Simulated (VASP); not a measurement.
Here is a VASP 6.6.1 calculation.

The input INCAR:

```
SYSTEM = Li2As
PREC = Accurate ; ENCUT = 750
EDIFF = 1E-6 ; ISMEAR = 0
SIGMA = 0.1 ; LREAL = .False.
LASPH = .True. ; NELM = 120
ALGO = Normal ; ISIF = 2
LWAVE = .False. ; LCHARG = .False.
GGA = PE ; NBANDS = 12
GGA_COMPAT = .False.
```

KPOINTS

```
Automatic mesh
0
Gamma
  6 6 6
  0 0 0
```

POSCAR

```
Li2As
1.0
    2.0640795752      1.1916968984      3.7338315357
   -2.0640795752      1.1916968984      3.7338315357
    0.0000000000     -2.3833937967      3.7338315357
Li As
2 1
Direct
    0.7641937625      0.7641937625      0.7641937625
    0.2358062375      0.2358062375      0.2358062375
    0.0000000000      0.0000000000      0.0000000000
```

Potentials or basis: VASP PAW PBE potentials, release 64 (Li_sv, As).

Launch:

```console
$ cat potpaw_PBE.64/Li_sv/POTCAR potpaw_PBE.64/As/POTCAR > POTCAR
$ mpirun -np 1 vasp_std > vasp.out
```

Estimate the pressure.

-0.2 GPa.

What does it give for the largest force?

0.033 eV/Å.

What does it give for the band gap on the k mesh?

Zero (an odd number of electrons rules out a gap without spin polarisation).

Forces in eV/Å, atoms in the order of the input:
```
Li   0.000  0.000 -0.033
Li   0.000  0.000  0.033
As   0.000  0.000  0.000
```

Cost: the PBE single point behind this (3 atoms in its input) took 73 s on one MPI rank of Intel Xeon (Emerald Rapids). The host was shared with other jobs, which can slow a run.
